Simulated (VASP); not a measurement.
Crystal: KI.

```
I K
1.0
     0.00000    3.53277    3.53277
     3.53277    0.00000    3.53277
     3.53277    3.53277    0.00000
I K
1 1
Direct
  0.50000 0.50000 0.50000
  0.00000 0.00000 0.00000
```

Base run:

```yaml
Program: VASP 6.6.1
Functional: PBE-based screened hybrid with 25 % exact exchange
Potentials_or_basis: VASP PAW PBE potentials, release 64 (I, K_sv)
Cutoff: 520 eV
k_mesh: 4 × 4 × 4
Occupations: fermi-dirac, width 0.05 eV
Spin: no spin polarisation
```

Its results: band gap on the k mesh 4.95 eV; pressure 0.4 GPa.

Task: The run is repeated on the same cell with these changes: functional from PBE-based screened hybrid with 25 % exact exchange to PBE-based screened hybrid with 50 % exact exchange; share of exact exchange from 0.25 to 0.5. What comes out?

Result: Band gap on the k mesh 5.99 eV; pressure 0.2 GPa.

Caveats: the PAW data sets were made with another functional, which shifts forces and pressure a little; spin-orbit coupling is left out, which moves the levels of the heavy elements.

Cost: of two timed runs behind this (inputs of 2 atoms), the shorter took 15 min of wall time and the longer 17 min, on one MPI rank of Intel Xeon Platinum 8259CL (Skylake/Cascade Lake). Launch command: `mpirun -np 1 vasp_std > vasp.out`. The hosts were shared with other jobs.
